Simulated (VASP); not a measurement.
## Ni3Hg: single point with PBEsol

Ni3Hg:

```xyz
4
Lattice="3.6771 0.0000 0.0000 0.0000 3.6771 0.0000 0.0000 0.0000 3.6771" Properties=species:S:1:pos:R:3 pbc="T T T"
Ni    0.0000    1.8386    1.8386
Ni    1.8386    0.0000    1.8386
Ni    1.8386    1.8386    0.0000
Hg    0.0000    0.0000    0.0000
```

```json
{
  "Program": "VASP 6.6.1",
  "Task": "single point",
  "Functional": "PBEsol",
  "Potentials or basis": "VASP PAW PBE potentials, release 64 (Ni_sv_GW, Hg_sv_GW)",
  "Cutoff": "690 eV",
  "k mesh": "6 × 6 × 6",
  "Occupations": "fermi-dirac, width 0.1 eV",
  "Spin": "collinear spin, ferromagnetic start",
  "Starting moments": "[1.5, 1.5, 1.5, 0.0] μB"
}
```

- Pressure: 1.1 GPa
- Net moment: -1.01 μB per cell
- Site moments: Ni -0.36; Hg +0.01 μB
- Valence electrons inside the program's atomic spheres: Ni 16.34; Hg 18.13

Levels at points of the mesh, in eV from the Fermi level:
Spin up:
| k point | band 32 | band 33 | band 34 | band 35 | band 36 | band 37 | band 38 | band 39 | band 40 | band 41 |
| --- | --- | --- | --- | --- | --- | --- | --- | --- | --- | --- |
| (0.00, 0.00, 0.00) | -0.22 | -0.22 | 0.05 | 0.31 | 0.31 | 0.31 | 1.34 | 1.34 | 1.34 | 6.78 |
| (0.50, 0.00, 0.00) | -0.85 | -0.83 | -0.83 | -0.76 | -0.48 | -0.27 | 0.31 | 6.35 | 6.35 | 7.24 |
| (0.50, 0.50, 0.00) | -1.02 | -0.99 | -0.99 | -0.73 | -0.52 | 0.39 | 0.64 | 1.11 | 1.11 | 10.07 |
| (0.50, 0.50, 0.50) | -0.51 | -0.44 | -0.44 | -0.44 | -0.41 | -0.41 | 0.11 | 0.11 | 0.11 | 3.07 |
Spin down:
```csv
k point,band 34,band 35,band 36,band 37,band 38,band 39,band 40,band 41,band 42,band 43
"(0.00, 0.00, 0.00)",-0.32,-0.18,-0.18,-0.18,1.34,1.34,1.34,6.65,8.48,8.48
"(0.50, 0.00, 0.00)",-1.13,-1.08,-0.76,-0.59,-0.17,6.24,6.24,7.17,7.17,8.11
"(0.50, 0.50, 0.00)",-1.29,-1.03,-0.98,0.14,0.48,0.75,0.75,9.94,10.04,10.51
"(0.50, 0.50, 0.50)",-0.73,-0.71,-0.71,-0.50,-0.32,-0.32,-0.32,2.87,5.02,5.02
```

It took 3.7 min on 1 thread of AMD EPYC 7R43 64-Core Processor (Zen 3), on a shared host, peak memory 0.27 GiB.

Caveat: the PAW data sets were made with another functional, which shifts forces and pressure a little; spin-orbit coupling is left out, which moves the levels of the heavy elements.
